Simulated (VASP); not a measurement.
Input of a VASP 6.6.1 run:

POSCAR

```
Mn2ZnAs2
1.0
    4.0990000000      0.0000000000      0.0000000000
   -2.0495000000      3.5498381300      0.0000000000
    0.0000000000      0.0000000000      6.5720000000
Mn Zn As
2 1 2
Direct
    0.3333333300      0.6666666700      0.3694400000
    0.6666666700      0.3333333300      0.6305600000
    0.0000000000      0.0000000000      0.0000000000
    0.3333333300      0.6666666700      0.7679300000
    0.6666666700      0.3333333300      0.2320700000
```

The input INCAR.step1:

```
SYSTEM = Mn2ZnAs2
PREC = Accurate ; ENCUT = 520
ISMEAR = -1 ; SIGMA = 0.05
LREAL = .FALSE. ; LASPH = .TRUE.
NELM = 80 ; NBANDS = 32
GGA = PE ; ALGO = Normal
EDIFF = 1E-4 ; LWAVE = .TRUE.
LCHARG = .FALSE.
```

File INCAR.step2:

```
SYSTEM = Mn2ZnAs2
PREC = Accurate ; ENCUT = 520
EDIFF = 1E-6 ; ISMEAR = -1
SIGMA = 0.05 ; LREAL = .FALSE.
LASPH = .TRUE. ; NELM = 80
ALGO = Normal ; ISIF = 2
LWAVE = .FALSE. ; LCHARG = .FALSE.
METAGGA = R2SCAN ; LMIXTAU = .TRUE.
NBANDS = 32 ; ISTART = 1
```

KPOINTS

```
regular mesh
0
G
  8 8 5
  0 0 0
```

Potentials or basis: VASP PAW PBE potentials, release 64 (Mn_pv, Zn, As).

Run with:

```bash
$ cat potpaw_PBE.64/Mn_pv/POTCAR potpaw_PBE.64/Zn/POTCAR potpaw_PBE.64/As/POTCAR > POTCAR
$ cp INCAR.step1 INCAR
$ mpirun -np 1 vasp_std > vasp.out
$ cp INCAR.step2 INCAR
$ mpirun -np 1 vasp_std > vasp.out
```

(1) Predict the largest force.

(2) What does it give for the pressure?

(3) What does it give for the band gap on the k mesh?

Results:

(1) 2.265 eV/Å.

(2) -18.8 GPa.

(3) zero (bands 24 and 25 overlap by 0.13 eV).

Caveat: the cell stands under tension; the PAW data sets were made with another functional, which shifts forces and pressure a little; the run has no spin polarisation.

Cost: the r2SCAN single point behind this (5 atoms in its input) took 3.8 min of wall time on one MPI rank of AMD EPYC 9R45 (Zen 5). The host was shared, so the time is rough.
